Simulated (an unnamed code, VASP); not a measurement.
**Two plane-wave programs on Na**

INCAR

```
SYSTEM = Na
PREC     = Accurate       ! precision mode
ENCUT    = 520            ! plane-wave cutoff, eV
EDIFF    = 1E-6           ! SCF threshold, eV
ISMEAR   = -1             ! smearing method
SIGMA    = 0.08           ! smearing width, eV
LREAL    = .False.        ! projectors in reciprocal space
LASPH    = .True.         ! aspherical terms in the spheres
NELM     = 60             ! most SCF steps
ALGO     = Normal         ! electronic algorithm
ISIF     = 2              ! what is computed and relaxed
LWAVE    = .False.        ! write WAVECAR
LCHARG   = .False.        ! write CHGCAR
NBANDS   = 14             ! bands
```

KPOINTS

```
regular mesh
0
Gamma
  10 10 10
  0 0 0
```

POSCAR

```
Na
1.0
    0.0000000000      2.8882436037      2.8882436037
    2.8882436037      0.0000000000      2.8882436037
    2.8882436037      2.8882436037      0.0000000000
Na
2
Direct
   -0.1250000000     -0.1250000000     -0.1250000000
    0.1250000000      0.1250000000      0.1250000000
```

Input for the unnamed code:

```yaml
crystal:
  lattice:
    - [0.0, 2.8882436037, 2.8882436037]
    - [2.8882436037, 0.0, 2.8882436037]
    - [2.8882436037, 2.8882436037, 0.0]
  atoms:
    - { symbol: Na, position: [-0.125, -0.125, -0.125] }
    - { symbol: Na, position: [0.125, 0.125, 0.125] }
kpoints:
  mp_grid: { grid: [10, 10, 10] }
scf:
  occupations: { method: fermi_dirac, width: 0.08 }
hamiltonian:
  xc: lda
  pseudopotentials: { kind: paw }
output:
  forces: true
  stress: true
  eigenvalues: true
  populations: true
  write_density: true
  write_potential: true
  elf: true
  volumetric_format: npy
```

Change from the starting cell: volume scaled by 0.5, PAW files.

Alike in both runs: task single point; functional LDA; k mesh 10 × 10 × 10; occupations fermi-dirac, width 0.08 eV; no spin polarisation.

|  | VASP | unnamed code |
| --- | --- | --- |
| version | VASP 6.6.1 | unnamed code |
| potentials or method | VASP PAW LDA potentials, release 64 (Na_pv) | PAW with the unnamed code's default frozen-core files, scalar-relativistic |
| plane-wave cutoff (eV) | 520 | 420 |
| valence electrons in the cell | 14 | 18 |

```tsv
	VASP	unnamed code	unnamed code less VASP
pressure (GPa)	8.3	8.3	+0.02
```

LDA's correlation is that of Perdew and Zunger in VASP and of Perdew and Wang (1992) in the unnamed code. VASP's potentials hold 14 valence electrons a cell and the unnamed code's 18, so a difference there can come from the potentials and not from the codes.

Run times:

|  | unnamed code | VASP |
| --- | --- | --- |
| wall time | 2.1 s | not given |
| run on | 1 thread | 1 core |
| processor | Arm Neoverse V1 | Intel Xeon Platinum 8275CL (Skylake/Cascade Lake) |
| launch command | `dft run input.yaml --threads 1 --pin off --max-ram 2048MiB --backend cpu --events-out ev --progress --plain --runs-dir out` | `mpirun -np 1 vasp_std > vasp.out` |

Each time is that of a single run on a shared host, so it is rough. A run may also have computed things that aren't shown. The unnamed code was a development build. These times show the scale of the cost.
